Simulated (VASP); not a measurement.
# Cs in VASP: a series of runs

Cs is run at these levels: PBE; tasks: single point.

Program: VASP 6.6.1. These are calculated values, not measurements. Logs are shortened: lines on timing, memory, paths and dates and some standing lists are left out, and cuts for length are marked.

### 1 The cell of the first run

The cell holds a sheet with vacuum, 2 atoms: a = 8.630 Å, b = 8.630 Å, c = 23.800 Å, α = 90.00°, β = 90.00°, γ = 120.00°.

The cell was generated, and may not be a known phase.

### 2 Single point, PBE

INCAR reads:

```
PREC = Accurate ; ENCUT = 400
EDIFF = 1E-6 ; ISMEAR = 0
SIGMA = 0.1 ; LREAL = False
LASPH = True ; NELM = 120
ALGO = Normal ; ISIF = 2
LWAVE = False ; LCHARG = False
LDIPOL = True ; IDIPOL = 3
DIPOL = 0.5 0.5 0.294 ; GGA = PE
NBANDS = 16 ; GGA_COMPAT = False
NELMDL = -8
```

KPOINTS reads:

```
regular mesh
0
Gamma
  3 3 1
```

POSCAR reads:

```
Cs
1.0
    8.6295121744     -0.0000003153      0.0000000000
   -4.3147558141      7.4733769230      0.0000000000
    0.0000000000      0.0000000000     23.8000000000
Cs
2
Direct
    0.3333333333      0.6666666667      0.2941176471
    0.6666666667      0.3333333333      0.2941176471
```

Potentials or basis: VASP PAW PBE potentials, release 64 (Cs_sv).

Run with:

```sh
> cat potpaw_PBE.64/Cs_sv/POTCAR > POTCAR
> mpirun -np 1 vasp_std > vasp.out
```

OUTCAR:

```text
PREC = Accurate
   ENCUT = 400
   EDIFF = 1E-6
   ISMEAR = 0
   LREAL = False
   LASPH = True
   NELM = 120
   ISIF = 2
   GGA = PE
   NELMDL = -8

 ion  position               nearest neighbor table
   1  0.333  0.667  0.294-
   2  0.667  0.333  0.294-

  LATTYP: Found a hexagonal cell.
 ALAT       =     8.6295121744
 C/A-ratio  =     2.7579774521

  Lattice vectors:

 A1 = (   8.6295121744,  -0.0000003153,   0.0000000000)
 A2 = (  -4.3147558141,   7.4733769230,   0.0000000000)
 A3 = (   0.0000000000,   0.0000000000,  23.8000000000)

Analysis of symmetry for initial positions (statically):
=====================================================================
 Subroutine PRICEL returns:
 Original cell was already a primitive cell.

 Routine SETGRP: Setting up the symmetry group for a
 hexagonal supercell.

 Subroutine GETGRP returns: Found 24 space group operations
 (whereof 12 operations were pure point group operations)
 out of a pool of 24 trial point group operations.

The static configuration has the point symmetry C_6v.
 The point group associated with its full space group is D_6h.

Analysis of symmetry for dynamics (positions and initial velocities):
=====================================================================
 Subroutine PRICEL returns:
 Original cell was already a primitive cell.

 Routine SETGRP: Setting up the symmetry group for a
 hexagonal supercell.

 Subroutine GETGRP returns: Found 24 space group operations
 (whereof 12 operations were pure point group operations)
 out of a pool of 24 trial point group operations.

The dynamic configuration has the point symmetry C_6v.
 The point group associated with its full space group is D_6h.

 Subroutine INISYM returns: Found 24 space group operations
 (whereof 12 operations are pure point group operations),
 and found     1 'primitive' translations

----------------------------------------------------------------------------------------

                                     Primitive cell

  volume of cell :    1534.9000

  direct lattice vectors                    reciprocal lattice vectors
     8.629512174 -0.000000315  0.000000000     0.115881408  0.066904156  0.000000000
    -4.314755814  7.473376923  0.000000000     0.000000005  0.133808321  0.000000000
     0.000000000  0.000000000 23.800000000     0.000000000  0.000000000  0.042016807

  length of vectors
     8.629512174  8.629512174 23.800000000     0.133808321  0.133808321  0.042016807

  position of ions in fractional coordinates (direct lattice)
     0.333333333  0.666666667  0.294117647
     0.666666667  0.333333333  0.294117647

  ion indices of the primitive-cell ions
   primitive index   ion index
                 1           1
                 2           2

----------------------------------------------------------------------------------------

 KPOINTS: regular mesh

Automatic generation of k-mesh.
 Grid dimensions read from file:
 generate k-points for:    3    3    1

 Generating k-lattice:

  Cartesian coordinates                     Fractional coordinates (reciprocal lattice)
     0.038627136  0.022301385  0.000000000     0.333333333  0.000000000  0.000000000
     0.000000002  0.044602774  0.000000000     0.000000000  0.333333333  0.000000000
     0.000000000  0.000000000  0.042016807     0.000000000  0.000000000  1.000000000

  Length of vectors
     0.044602774  0.044602774  0.042016807

  Shift w.r.t. Gamma in fractional coordinates (k-lattice)
     0.000000000  0.000000000  0.000000000

 Subroutine IBZKPT returns following result:
 ===========================================

 Found      3 irreducible k-points:

 Following reciprocal coordinates:
            Coordinates               Weight
  0.000000  0.000000  0.000000      1.000000
  0.333333 -0.000000  0.000000      6.000000
  0.333333  0.333333  0.000000      2.000000
   k-points           NKPTS =      3   k-points in BZ     NKDIM =      3   number of bands    NBANDS=     16
   number of dos      NEDOS =    301   number of ions     NIONS =      2
   total plane-waves  NPLWV = 501760
   dimension x,y,z NGX =    56 NGY =   56 NGZ =  160
   dimension x,y,z NGXF=   112 NGYF=  112 NGZF=  320
   ions per type =               2
   NGX,Y,Z   is equivalent  to a cutoff of  10.79, 10.79, 11.18 a.u.
   NGXF,Y,Z  is equivalent  to a cutoff of  21.58, 21.58, 22.35 a.u.
 SYSTEM =  unknown system
   PREC   = accura    normal or accurate (medium, high low for compatibility)
   ISTART =      0    job   : 0-new  1-cont  2-samecut
   ICHARG =      2    charge: 1-file 2-atom 10-const
   ISPIN  =      1    spin polarized calculation?
   LNONCOLLINEAR =      F non collinear calculations
   LSORBIT =      F    spin-orbit coupling
   LASPH  =      T    aspherical Exc in radial PAW
   ENCUT  =  400.0 eV  29.40 Ry    5.42 a.u.  14.07 14.07 38.81*2*pi/ulx,y,z
   NELM   =    120;   NELMIN=  2; NELMDL= -8     # of ELM steps
   EDIFF  = 0.1E-05   stopping-criterion for ELM
   LREAL  =      F    real-space projection
   EDIFFG = 0.1E-04   stopping-criterion for IOM
   NSW    =      0    number of steps for IOM
   IBRION =     -1    ionic relax: 0-MD 1-quasi-New 2-CG
   NFREE  =      0    steps in history (QN), initial steepest desc. (CG)
   ISIF   =      2    stress and relaxation
   ISYM   =      2    0-nonsym 1-usesym 2-fastsym
   POTIM  = 0.5000    time-step for ionic-motion
   TEBEG  =    0.0;   TEEND  =   0.0 temperature during run
   PSTRESS=    0.0 pullay stress
   NELECT =      18.0000    total number of electrons
   NUPDOWN=      -1.0000    fix difference up-down
   EMIN   =  10.00;   EMAX   =-10.00  energy-range for DOS
   EFERMI =   0.00;   METHOD = LEGACY
   ISMEAR =     0;   SIGMA  =   0.10  broadening in eV -4-tet -1-fermi 0-gaus
   EFERMI_NEDOS =   21; number of points for ismear=-14 and -15
   IALGO  =     38    algorithm
   IMIX   =      4    mixing-type and parameters
     AMIX     =   0.40;   BMIX     =  1.00
     AMIX_MAG =   1.60;   BMIX_MAG =  1.00
  volume/ion in A,a.u.               =     767.45      5179.01
  Fermi-wavevector in a.u.,A,eV,Ry     =   0.371940  0.702864  1.882216  0.138339
  Thomas-Fermi vector in A             =   1.300439
   LORBIT       =      0    0 simple, 1 ext, 2 COOP (PROOUT), +10 PAW based schemes
   GGA     = PE    functional components
   LHFCALC =     F    Hartree Fock is set to
   AEXX    =    0.0000 exact exchange contribution
   IVDW    =     0    specifies the selected vdW correction
   LEPSILON=     F    determine dielectric tensor
   LRPA    =     F    only Hartree local field effects (RPA)
 non-spin polarized calculation
 Gauss-broadening in eV      SIGMA  =   0.10
  energy-cutoff  :      400.00
  volume of cell :     1534.90
 maximum number of plane-waves:     27912
   NGX = 29   NGY = 29   NGZ = 77

 dipolmoment           0.000000      0.000000     -0.000000 electrons x Angstroem

 number of electron      17.9999994 magnetization

 dipolmoment           0.000000      0.000000      0.000000 electrons x Angstroem

 Free energy of the ion-electron system (eV)
  ---------------------------------------------------
  ext. energy  EPLUGINS =         0.00000000
  ---------------------------------------------------
  free energy    TOTEN  =        -1.03646440 eV

  energy without entropy =       -1.01138930  energy(sigma->0) =       -1.02392685

 E-fermi :  -1.6846     XC(G=0):  -1.3908

 val. band max:       -1.6846159140   @ k =   0.3333   0.3333   0.0000
 cond. band min:      -1.6846159062   @ k =   0.3333   0.3333   0.0000
 fundamental gap:      0.0000000078
 Fermi energy:        -1.6846159101

 k-point     1 :       0.0000    0.0000    0.0000
  band No.  band energies     occupation
      1     -26.0176      2.00000
      2     -26.0071      2.00000
      3     -12.8594      2.00000
      4     -12.8594      2.00000
      5     -12.8489      2.00000
      6     -12.8223      2.00000
[... 8 lines left out ...]
     15      -0.1764      0.00000
     16      -0.0830      0.00000

 k-point     2 :       0.3333   -0.0000    0.0000
  band No.  band energies     occupation
      1     -26.0154      2.00000
      2     -26.0094      2.00000
      3     -12.8660      2.00000
      4     -12.8433      2.00000
      5     -12.8407      2.00000
      6     -12.8279      2.00000
[... 8 lines left out ...]
     15      -0.2241      0.00000
     16      -0.1329      0.00000

 k-point     3 :       0.3333    0.3333    0.0000
  band No.  band energies     occupation
      1     -26.0124      2.00000
      2     -26.0124      2.00000
      3     -12.8725      2.00000
      4     -12.8356      2.00000
      5     -12.8356      2.00000
      6     -12.8042      2.00000
[... 8 lines left out ...]
     15      -0.2836      0.00000
     16       0.1722      0.00000

------------------------ aborting loop because EDIFF is reached ----------------------------------------

 vacuum level on the upper side and lower side of the slab       (xc-potential included)        -0.007        -0.007

  FORCE on cell =-STRESS in cart. coord.  units (eV):
  Direction    XX          YY          ZZ          XY          YZ          ZX
  --------------------------------------------------------------------------------------
  -------------------------------------------------------------------------------------
  Total        0.0989276      0.0989276     -0.0142562      0.0000000      0.0000000      0.0000000
  in kB        0.1032637      0.1032637     -0.0148811      0.0000000      0.0000000      0.0000000
  external PRESSURE =       0.0638821 kB  Pullay stress =       0.0000000 kB

 VOLUME and BASIS-vectors are now :
 -----------------------------------------------------------------------------
  energy-cutoff  :      400.00
  volume of cell :     1534.90
      direct lattice vectors                 reciprocal lattice vectors
     8.629512174 -0.000000315  0.000000000     0.115881408  0.066904156  0.000000000
    -4.314755814  7.473376923  0.000000000     0.000000005  0.133808321  0.000000000
     0.000000000  0.000000000 23.800000000     0.000000000  0.000000000  0.042016807

 POSITION                                       TOTAL-FORCE (eV/Angst)
 -----------------------------------------------------------------------------------
      0.00000      4.98225      7.00000        -0.000000      0.000000      0.000000
      4.31476      2.49113      7.00000         0.000000     -0.000000      0.000000
 -----------------------------------------------------------------------------------
    total drift:                               -0.000000     -0.000000     -0.000015

  FREE ENERGIE OF THE ION-ELECTRON SYSTEM (eV)
  ---------------------------------------------------
  free  energy   TOTEN  =        -1.0364643970 eV

  energy  without entropy=       -1.0113893044  energy(sigma->0) =       -1.02392685

 vacuum level on the upper side and lower side of the slab         0.373         0.373
```

Wall time 1.9 min (1 thread of Intel Xeon (Emerald Rapids), shared host); peak memory 0.91 GiB.

Results:

```yaml
Free_energy: -1.0365 eV
Band_gap_on_the_k_mesh: zero (filled and empty bands touch)
```

Caveat: spin-orbit coupling is left out, which moves the levels of the heavy elements.

### 3 Single point, PBE

This run uses another cell than the first one.

INCAR reads:

```
PREC = Accurate
ENCUT = 400
EDIFF = 1E-6
ISMEAR = 0
SIGMA = 0.1
LREAL = False
LASPH = True
NELM = 120
ALGO = Normal
ISIF = 2
LWAVE = False
LCHARG = True
LDIPOL = True
IDIPOL = 3
DIPOL = 0.5 0.5 0.500
GGA = PE
LELF = True
LVHAR = True
LVACPOTAV = True
NBANDS = 16
GGA_COMPAT = False
NELMDL = -8
```

KPOINTS reads:

```
Automatic mesh
0
Gamma
  3 3 1
```

POSCAR reads:

```
Cs
1.0
    7.8995630000      0.0000000000      0.0000000000
   -3.9497810000      6.8412220000      0.0000000000
    0.0000000000      0.0000000000     14.0000000000
Cs
2
Direct
    0.3333333300      0.6666666700      0.5000000000
    0.6666666700      0.3333333300      0.5000000000
```

Potentials or basis: VASP PAW PBE potentials, release 64 (Cs_sv).

Run with:

```sh
> cat potpaw_PBE.64/Cs_sv/POTCAR > POTCAR
> mpirun -np 1 vasp_std > vasp.out
```

OUTCAR:

```text
PREC = Accurate
   ENCUT = 400
   EDIFF = 1E-6
   ISMEAR = 0
   LREAL = False
   LASPH = True
   NELM = 120
   ISIF = 2
   GGA = PE
   NELMDL = -8

 ion  position               nearest neighbor table
   1  0.333  0.667  0.500-
   2  0.667  0.333  0.500-

  LATTYP: Found a hexagonal cell.
 ALAT       =     7.8995630000
 C/A-ratio  =     1.7722499333

  Lattice vectors:

[... 222 lines left out ...]
     15       0.2948      0.00000
     16       0.5968      0.00000

------------------------ aborting loop because EDIFF is reached ----------------------------------------

  FORCE on cell =-STRESS in cart. coord.  units (eV):
  Direction    XX          YY          ZZ          XY          YZ          ZX
  --------------------------------------------------------------------------------------
  -------------------------------------------------------------------------------------
  Total        0.9095081      0.9095081     -0.0450891      0.0000001      0.0000000      0.0000000
  in kB        1.9259827      1.9259826     -0.0954812      0.0000001      0.0000000      0.0000000
  external PRESSURE =       1.2521614 kB  Pullay stress =       0.0000000 kB

 VOLUME and BASIS-vectors are now :
 -----------------------------------------------------------------------------
  energy-cutoff  :      400.00
  volume of cell :      756.60
      direct lattice vectors                 reciprocal lattice vectors
     7.899563000  0.000000000  0.000000000     0.126589281  0.073086349  0.000000000
    -3.949781000  6.841222000  0.000000000     0.000000000  0.146172716  0.000000000
     0.000000000  0.000000000 14.000000000     0.000000000  0.000000000  0.071428571

 POSITION                                       TOTAL-FORCE (eV/Angst)
 -----------------------------------------------------------------------------------
      0.00000      4.56081      7.00000        -0.000000      0.000000      0.000000
      3.94978      2.28041      7.00000         0.000000     -0.000000      0.000000
 -----------------------------------------------------------------------------------
    total drift:                                0.000000      0.000000      0.000000

  FREE ENERGIE OF THE ION-ELECTRON SYSTEM (eV)
  ---------------------------------------------------
  free  energy   TOTEN  =        -0.9519070618 eV

  energy  without entropy=       -0.9268253379  energy(sigma->0) =       -0.93936620
```

It took 1.7 min on 1 thread of Intel Xeon (Emerald Rapids), shared host; peak memory 0.51 GiB.

Results:

```yaml
Free_energy: -0.9519 eV
Band_gap_on_the_k_mesh: zero (filled and empty bands touch)
```

Caveat: spin-orbit coupling is left out, which moves the levels of the heavy elements.

The gap in the log of VASP goes by the Fermi energy; the results here count the filled bands.